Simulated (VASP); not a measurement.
# AlN (P6_3mc) in VASP: further runs, part 3 of 3

VASP 6.6.1. Earlier steps stand in the parts before.

### 4 Single point, LDA

This run uses another cell than the first one, of 9.10 Å³/atom.

Input file INCAR:

```
PREC = Accurate
ENCUT = 600
EDIFF = 1E-6
ISMEAR = 0
SIGMA = 0.01
LREAL = False
LASPH = True
NELM = 120
ALGO = Normal
ISIF = 2
LWAVE = False
LCHARG = False
GGA = CA
NBANDS = 16
GGA_COMPAT = False
```

Input file KPOINTS:

```
Automatic mesh
0
Gamma
  8 8 5
```

Input file POSCAR:

```
AlN
1.0
    2.9848211632      0.0000000000      0.0000000000
   -1.4924105816      2.5849309531      0.0000000000
    0.0000000000      0.0000000000      4.7183840487
Al N
2 2
Direct
    0.3333333333      0.6666666667     -0.0028574364
    0.6666666667      0.3333333333      0.4971425636
    0.3333333333      0.6666666667      0.3828574364
    0.6666666667      0.3333333333      0.8828574364
```

Potentials or basis: VASP PAW LDA potentials, release 64 (Al, N).

Launch:

```
$ cat potpaw_LDA.64/Al/POTCAR potpaw_LDA.64/N/POTCAR > POTCAR
$ mpirun -np 1 vasp_std > vasp.out
```

OUTCAR:

```text
PREC = Accurate
   ENCUT = 600
   EDIFF = 1E-6
   ISMEAR = 0
   LREAL = False
   LASPH = True
   NELM = 120
   ISIF = 2
   GGA = CA

 ion  position               nearest neighbor table
   1  0.333  0.667  0.997-   4 1.81   4 1.81   4 1.81   3 1.82   2 2.92   2 2.92   2 2.92   2 2.92
                             2 2.92   2 2.92
   2  0.667  0.333  0.497-   3 1.81   3 1.81   3 1.81   4 1.82   1 2.92   1 2.92   1 2.92   1 2.92
                             1 2.92   1 2.92
   3  0.333  0.667  0.383-   2 1.81   2 1.81   2 1.81   1 1.82
   4  0.667  0.333  0.883-   1 1.81   1 1.81   1 1.81   2 1.82

  LATTYP: Found a hexagonal cell.
 ALAT       =     2.9848211632
 C/A-ratio  =     1.5807928820

  Lattice vectors:

 A1 = (   2.9848211632,   0.0000000000,   0.0000000000)
 A2 = (  -1.4924105816,   2.5849309531,   0.0000000000)
 A3 = (   0.0000000000,   0.0000000000,   4.7183840487)

Analysis of symmetry for initial positions (statically):
=====================================================================
 Subroutine PRICEL returns:
 Original cell was already a primitive cell.

 Routine SETGRP: Setting up the symmetry group for a
 hexagonal supercell.

 Subroutine GETGRP returns: Found 12 space group operations
 (whereof  6 operations were pure point group operations)
 out of a pool of 24 trial point group operations.

The static configuration has the point symmetry C_3v.
 The point group associated with its full space group is C_6v.

Analysis of symmetry for dynamics (positions and initial velocities):
=====================================================================
 Subroutine PRICEL returns:
 Original cell was already a primitive cell.

 Routine SETGRP: Setting up the symmetry group for a
 hexagonal supercell.

 Subroutine GETGRP returns: Found 12 space group operations
 (whereof  6 operations were pure point group operations)
 out of a pool of 24 trial point group operations.

The dynamic configuration has the point symmetry C_3v.
 The point group associated with its full space group is C_6v.

 Subroutine INISYM returns: Found 12 space group operations
 (whereof  6 operations are pure point group operations),
 and found     1 'primitive' translations

----------------------------------------------------------------------------------------

                                     Primitive cell

  volume of cell :      36.4050

  direct lattice vectors                    reciprocal lattice vectors
     2.984821163  0.000000000  0.000000000     0.335028447  0.193428764  0.000000000
    -1.492410582  2.584930953  0.000000000     0.000000000  0.386857529  0.000000000
     0.000000000  0.000000000  4.718384049     0.000000000  0.000000000  0.211936966

  length of vectors
     2.984821163  2.984821163  4.718384049     0.386857529  0.386857529  0.211936966

  position of ions in fractional coordinates (direct lattice)
     0.333333333  0.666666667  0.997142564
     0.666666667  0.333333333  0.497142564
     0.333333333  0.666666667  0.382857436
     0.666666667  0.333333333  0.882857436

  ion indices of the primitive-cell ions
   primitive index   ion index
                 1           1
[... 28 lines left out ...]
 Found     30 irreducible k-points:

 Following reciprocal coordinates:
            Coordinates               Weight
  0.000000  0.000000  0.000000      1.000000
  0.125000  0.000000  0.000000      6.000000
  0.250000  0.000000  0.000000      6.000000
  0.375000 -0.000000  0.000000      6.000000
  0.500000  0.000000  0.000000      3.000000
  0.125000  0.125000  0.000000      6.000000
[... 16 lines left out ...]
  0.250000  0.000000  0.400000     12.000000
  0.375000 -0.000000  0.400000     12.000000
 [... further k-points ...]
   k-points           NKPTS =     30   k-points in BZ     NKDIM =     30   number of bands    NBANDS=     16
   number of dos      NEDOS =    301   number of ions     NIONS =      4
   total plane-waves  NPLWV =  23040
   dimension x,y,z NGX =    24 NGY =   24 NGZ =   40
   dimension x,y,z NGXF=    48 NGYF=   48 NGZF=   80
   ions per type =               2   2
   NGX,Y,Z   is equivalent  to a cutoff of  13.37, 13.37, 14.09 a.u.
   NGXF,Y,Z  is equivalent  to a cutoff of  26.73, 26.73, 28.19 a.u.
 SYSTEM =  unknown system
   PREC   = accura    normal or accurate (medium, high low for compatibility)
   ISTART =      0    job   : 0-new  1-cont  2-samecut
   ICHARG =      2    charge: 1-file 2-atom 10-const
   ISPIN  =      1    spin polarized calculation?
   LNONCOLLINEAR =      F non collinear calculations
   LSORBIT =      F    spin-orbit coupling
   LASPH  =      T    aspherical Exc in radial PAW
   ENCUT  =  600.0 eV  44.10 Ry    6.64 a.u.   5.96  5.96  9.42*2*pi/ulx,y,z
   NELM   =    120;   NELMIN=  2; NELMDL= -5     # of ELM steps
   EDIFF  = 0.1E-05   stopping-criterion for ELM
   LREAL  =      F    real-space projection
   EDIFFG = 0.1E-04   stopping-criterion for IOM
   NSW    =      0    number of steps for IOM
   IBRION =     -1    ionic relax: 0-MD 1-quasi-New 2-CG
   NFREE  =      0    steps in history (QN), initial steepest desc. (CG)
   ISIF   =      2    stress and relaxation
   ISYM   =      2    0-nonsym 1-usesym 2-fastsym
   POTIM  = 0.5000    time-step for ionic-motion
   TEBEG  =    0.0;   TEEND  =   0.0 temperature during run
   PSTRESS=    0.0 pullay stress
   NELECT =      16.0000    total number of electrons
   NUPDOWN=      -1.0000    fix difference up-down
   EMIN   =  10.00;   EMAX   =-10.00  energy-range for DOS
   EFERMI =   0.00;   METHOD = LEGACY
   ISMEAR =     0;   SIGMA  =   0.01  broadening in eV -4-tet -1-fermi 0-gaus
   EFERMI_NEDOS =   21; number of points for ismear=-14 and -15
   IALGO  =     38    algorithm
   IMIX   =      4    mixing-type and parameters
     AMIX     =   0.40;   BMIX     =  1.00
     AMIX_MAG =   1.60;   BMIX_MAG =  1.00
  volume/ion in A,a.u.               =       9.10        61.42
  Fermi-wavevector in a.u.,A,eV,Ry     =   1.244690  2.352124 21.078880  1.549254
  Thomas-Fermi vector in A             =   2.378946
   LORBIT       =      0    0 simple, 1 ext, 2 COOP (PROOUT), +10 PAW based schemes
   GGA     = CA    functional components
   LHFCALC =     F    Hartree Fock is set to
   AEXX    =    0.0000 exact exchange contribution
   IVDW    =     0    specifies the selected vdW correction
   LEPSILON=     F    determine dielectric tensor
   LRPA    =     F    only Hartree local field effects (RPA)
 non-spin polarized calculation
 Gauss-broadening in eV      SIGMA  =   0.01
  energy-cutoff  :      600.00
  volume of cell :       36.40
 maximum number of plane-waves:      1232
 NGX is ok and might be reduce to    24

 number of electron      16.0000001 magnetization

 Free energy of the ion-electron system (eV)
  ---------------------------------------------------
  ext. energy  EPLUGINS =         0.00000000
  ---------------------------------------------------
  free energy    TOTEN  =       -32.43624449 eV

  energy without entropy =      -32.43624449  energy(sigma->0) =      -32.43624449

 E-fermi :   7.5425     XC(G=0): -11.8569

 val. band max:        7.4125765339   @ k =   0.0000   0.0000   0.0000
 cond. band min:      12.4996318571   @ k =   0.3750   0.2500   0.0000
 fundamental gap:      5.0870553232
 Fermi energy:         7.5424653741

 k-point     1 :       0.0000    0.0000    0.0000
  band No.  band energies     occupation
      1      -8.6138      2.00000
      2      -5.8660      2.00000
      3       0.6471      2.00000
      4       6.2789      2.00000
      5       6.2789      2.00000
      6       7.0015      2.00000
[... 433 lines left out ...]
      3       1.4973      2.00000
      4       1.9900      2.00000
      5       5.1134      2.00000
      6       5.5404      2.00000
[... 8 lines left out ...]
     15      20.9055      0.00000
     16      22.1961      0.00000

 [... further k-points ...]

------------------------ aborting loop because EDIFF is reached ----------------------------------------

  FORCE on cell =-STRESS in cart. coord.  units (eV):
  Direction    XX          YY          ZZ          XY          YZ          ZX
  --------------------------------------------------------------------------------------
  -------------------------------------------------------------------------------------
  Total        7.0608626      7.0608626      7.0402443      0.0000000      0.0000000      0.0000000
  in kB      310.7476054    310.7476054    309.8402008      0.0000000      0.0000000      0.0000000
  external PRESSURE =     310.4451372 kB  Pullay stress =       0.0000000 kB

 VOLUME and BASIS-vectors are now :
 -----------------------------------------------------------------------------
  energy-cutoff  :      600.00
  volume of cell :       36.40
      direct lattice vectors                 reciprocal lattice vectors
     2.984821163  0.000000000  0.000000000     0.335028447  0.193428764  0.000000000
    -1.492410582  2.584930953  0.000000000     0.000000000  0.386857529  0.000000000
     0.000000000  0.000000000  4.718384049     0.000000000  0.000000000  0.211936966

 POSITION                                       TOTAL-FORCE (eV/Angst)
 -----------------------------------------------------------------------------------
     -0.00000      1.72329      4.70490        -0.000000     -0.000000     -0.002624
      1.49241      0.86164      2.34571        -0.000000     -0.000000     -0.002624
     -0.00000      1.72329      1.80647         0.000000     -0.000000      0.002624
      1.49241      0.86164      4.16566        -0.000000      0.000000      0.002624
 -----------------------------------------------------------------------------------
    total drift:                               -0.000000      0.000000     -0.000253

  FREE ENERGIE OF THE ION-ELECTRON SYSTEM (eV)
  ---------------------------------------------------
  free  energy   TOTEN  =       -32.4362444897 eV

  energy  without entropy=      -32.4362444897  energy(sigma->0) =      -32.43624449
```

OSZICAR:

```text
N       E                     dE             d eps       ncg     rms          rms(c)
DAV:   1     0.446852986542E+02    0.44685E+02   -0.82445E+03   960   0.102E+03
DAV:   2    -0.349218728781E+02   -0.79607E+02   -0.72891E+02  1360   0.196E+02
DAV:   3    -0.381462524222E+02   -0.32244E+01   -0.32150E+01  1152   0.396E+01
DAV:   4    -0.381612781713E+02   -0.15026E-01   -0.15025E-01  1208   0.328E+00
DAV:   5    -0.381614136396E+02   -0.13547E-03   -0.13547E-03  1216   0.304E-01    0.133E+01
DAV:   6    -0.325848256760E+02    0.55766E+01   -0.11520E+01  1000   0.251E+01    0.476E+00
DAV:   7    -0.324979110830E+02    0.86915E-01   -0.64386E-01  1232   0.551E+00    0.300E+00
DAV:   8    -0.324396456761E+02    0.58265E-01   -0.61130E-02  1024   0.206E+00    0.367E-01
DAV:   9    -0.324361688169E+02    0.34769E-02   -0.48445E-03  1192   0.522E-01    0.195E-01
DAV:  10    -0.324362803957E+02   -0.11158E-03   -0.52007E-04  1064   0.147E-01    0.789E-02
DAV:  11    -0.324362445450E+02    0.35851E-04   -0.72695E-05  1136   0.645E-02    0.152E-02
DAV:  12    -0.324362444897E+02    0.55298E-07   -0.10982E-06   976   0.861E-03
   1 F= -.32436244E+02 E0= -.32436244E+02  d E =-.946176E-78
```

stdout:

```text
POSCAR found type information on POSCAR AlN
 POSCAR found :  2 types and       4 ions
 scaLAPACK will be used
 LDA part: xc-table for (Slater(with rela. corr.)+CA(PZ))
 , standard interpolation
 POSCAR, INCAR and KPOINTS ok, starting setup
 FFT: planning ... GRIDC
 FFT: planning ... GRID_SOFT
 FFT: planning ... GRID
 WAVECAR not read
 entering main loop
```

Wall time 6.9 s (1 thread of Intel Xeon 8481C, shared host); peak memory 0.14 GiB.

Results:

| Quantity | Value |
| --- | --- |
| Free energy | -32.4362 eV |
| Pressure | 31.0 GPa |
| Band gap on the k mesh | 5.09 eV (least direct gap 5.39 eV) |

Forces in eV/Å, atoms in the order of the input:
```
Al   0.000  0.000 -0.003
Al   0.000  0.000 -0.003
N    0.000  0.000  0.003
N    0.000  0.000  0.003
```

Caveat: the cell stands under pressure. A k mesh can miss the band edges.

### 5 Single point, LDA

This run uses another cell than the first one, of 8.83 Å³/atom.

Input file INCAR:

```
PREC = Accurate ; ENCUT = 600
EDIFF = 1E-6 ; ISMEAR = 0
SIGMA = 0.01 ; LREAL = F
LASPH = T ; NELM = 120
ALGO = Normal ; ISIF = 2
LWAVE = F ; LCHARG = T
LELF = T ; LVHAR = T
NBANDS = 16 ; GGA_COMPAT = F
```

Input file KPOINTS:

```
regular mesh
0
Gamma
  8 8 5
```

Input file POSCAR:

```
AlN
1.0
    2.9609440230      0.0000000000      0.0000000000
   -1.4804720115      2.5642527431      0.0000000000
    0.0000000000      0.0000000000      4.6518256192
Al N
2 2
Direct
    0.3333333333      0.6666666667     -0.0038385011
    0.6666666667      0.3333333333      0.4961614989
    0.3333333333      0.6666666667      0.3838385011
    0.6666666667      0.3333333333      0.8838385011
```

Launch:

```
$ cat potpaw_LDA.64/Al/POTCAR potpaw_LDA.64/N/POTCAR > POTCAR
$ mpirun -np 1 vasp_std > vasp.out
```

Run time: 11 s. Hardware: 1 thread of Intel Xeon 8481C, shared host; peak memory 0.14 GiB.

It converged, with:

| Property | Result |
| --- | --- |
| Free energy | -32.1907 eV |
| Pressure | 41.3 GPa |
| Largest force | 0.004 eV/Å |
| Band gap on the k mesh | 5.08 eV (least direct gap 5.63 eV) |

Forces on the atoms (eV/Å):
```
Al   0.000  0.000 -0.004
Al   0.000  0.000 -0.004
N    0.000  0.000  0.004
N    0.000  0.000  0.004
```

Stress tensor (GPa, compression positive):
```
41.30  0.00  0.00
 0.00 41.30  0.00
 0.00  0.00 41.17
```

Levels at points of the mesh, in eV from the valence-band top:
```csv
k point,band 5,band 6,band 7,band 8,band 9,band 10,band 11,band 12
"(0.00, 0.00, 0.00)",-1.25,-0.50,-0.50,0.00,5.63,7.73,11.79,11.79
"(0.50, 0.00, 0.00)",-3.94,-2.63,-2.18,-0.93,5.99,6.03,9.37,11.24
```

Caveat: the cell stands under pressure.

### 6 Overview

```tsv
task	cell	gap on the mesh (eV)	pressure (GPa)
single point	a = 3.013, b = 3.013, c = 4.787 Å, angles 90.0, 90.0, 120.0°, 4 atoms, atomic positions A	5.09	20.9
relaxation of cell and atoms	relaxed to 40 GPa from a = 3.113, b = 3.113, c = 4.981 Å, angles 90.0, 90.0, 120.0°, 4 atoms, atomic positions B	5.08	40.1
single point	a = 2.985, b = 2.985, c = 4.718 Å, angles 90.0, 90.0, 120.0°, 4 atoms, atomic positions C	5.09	31.0
single point	a = 2.961, b = 2.961, c = 4.652 Å, angles 90.0, 90.0, 120.0°, 4 atoms, atomic positions D	5.08	41.3
```

Alike in all rows: level LDA; potentials or basis VASP PAW LDA potentials, release 64 (Al, N); no spin polarisation; k mesh 8 × 8 × 5; cutoff (eV) 600; smearing gaussian 0.01 eV.

Caveats: the cell stands under pressure (at least some runs); the cell is relaxed towards a set pressure, so the run minimises the enthalpy, not the energy (at least some runs); the volume moved by over 15 % at a fixed basis, so the end points are rough (at least some runs).

Absolute energies hang on the potentials; compare differences alone.
